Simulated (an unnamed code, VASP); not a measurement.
Mg: VASP beside the unnamed code

```
Mg
1.0
     3.20927    0.03209    0.03209
    -1.57684    2.76326    0.01175
     0.05210    0.05210    5.21033
Mg
2
Direct
  0.33333 0.66667 0.25000
  0.66667 0.33333 0.75000
```

Change from the starting cell: equal xy, yz and zx shear strains of +2 %.

Alike in both runs: task single point; functional LDA; k mesh 12 × 12 × 7; occupations fermi-dirac, width 0.05 eV; no spin polarisation.

|  | VASP | unnamed code |
| --- | --- | --- |
| version | VASP 6.6.1 | unnamed code |
| potentials or method | VASP PAW LDA potentials, release 64 (Mg), cutoff 520 eV | all-electron LAPW, scalar-relativistic |

|  | VASP | unnamed code | unnamed code less VASP |
| --- | --- | --- | --- |
| pressure (GPa) | -2.8 | -2.4 | +0.34 |
| traceless stress, the component that is largest in VASP (GPa) | -0.43 | -0.43 | 0.000 |
| rms of the force components (eV/Å) | 0.005 | 0.005 | 0.0000 |

LDA's correlation is that of Perdew and Zunger in VASP and of Perdew and Wang (1992) in the unnamed code. Atom by atom the forces differ by 0.000 eV/Å (rms over components). The unnamed code ran all-electron here, and VASP with PAW potentials.

Run times:

|  | VASP | unnamed code |
| --- | --- | --- |
| wall time | not given | 21 s |
| run on | 1 core | 1 thread |
| processor | Intel Xeon Platinum 8259CL (Skylake/Cascade Lake) | Arm Neoverse V2 |
| launch command | `mpirun -np 1 vasp_std > vasp.out` | `dft run input.yaml --threads 1 --pin off --max-ram 3072MiB --backend cpu --events-out ev --progress --plain --runs-dir out` |

Each run was timed once on a host shared with other jobs, which can slow it. A time includes anything else that the run computed. The unnamed code was a development build. These times show the scale of the cost.
